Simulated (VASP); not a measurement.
AlIn2B2As, 6 atoms in the cell. The structure is tetragonal, space group P4mm (No. 99). The conventional cell has a = 4.781 Å, b = 4.781 Å, c = 4.827 Å, α = 90.00°, β = 90.00°, γ = 90.00°. Al (site symmetry 4mm) has 2 B at 2.38 to 2.45 Å within 3.1 Å. In (site symmetry 2mm) has 4 B at 2.40 to 2.52 Å and 2 As at 3.18 Å and 2 Al at 3.25 Å and 4 In at 3.38 Å within 3.4 Å. B (site symmetry 4mm) has 2 Al at 2.38 to 2.45 Å and 4 In at 2.40 Å within 3.1 Å. B (site symmetry 4mm) has 1 As at 1.94 Å and 4 In at 2.52 Å within 2.6 Å. Within 2.6 Å of As (site symmetry 4mm) lie 1 B at 1.94 Å. The cell was generated, and may not be a known phase.

```yaml
Program: VASP 6.6.1
Task: single point
Functional: PBE
Potentials_or_basis: VASP PAW PBE potentials, release 64 (Al, In_d, B, As)
Cutoff: 500 eV
k_mesh: 4 × 4 × 3
Occupations: gaussian, width 0.2 eV
Spin: no spin polarisation
Dipole_correction: no
Further_INCAR_settings: ALGO = Normal; EDIFF = 1e-06; NBANDS = 29
```

Potentials or basis: VASP PAW PBE potentials, release 64 (Al, In_d, B, As).

The run is started by

```sh
$ cat potpaw_PBE.64/Al/POTCAR potpaw_PBE.64/In_d/POTCAR potpaw_PBE.64/B/POTCAR potpaw_PBE.64/As/POTCAR > POTCAR
$ mpirun -np 1 vasp_std > vasp.out
```

Hardware: 1 thread of Intel(R) Xeon(R) Processor (Emerald Rapids) (shared host).

Problem. How long does it take, and how much memory?

Solution. Wall time 30 s on 1 thread of Intel(R) Xeon(R) Processor (Emerald Rapids), on a shared host, peak memory 0.22 GiB. Counts: scf iterations 14, k points 12.
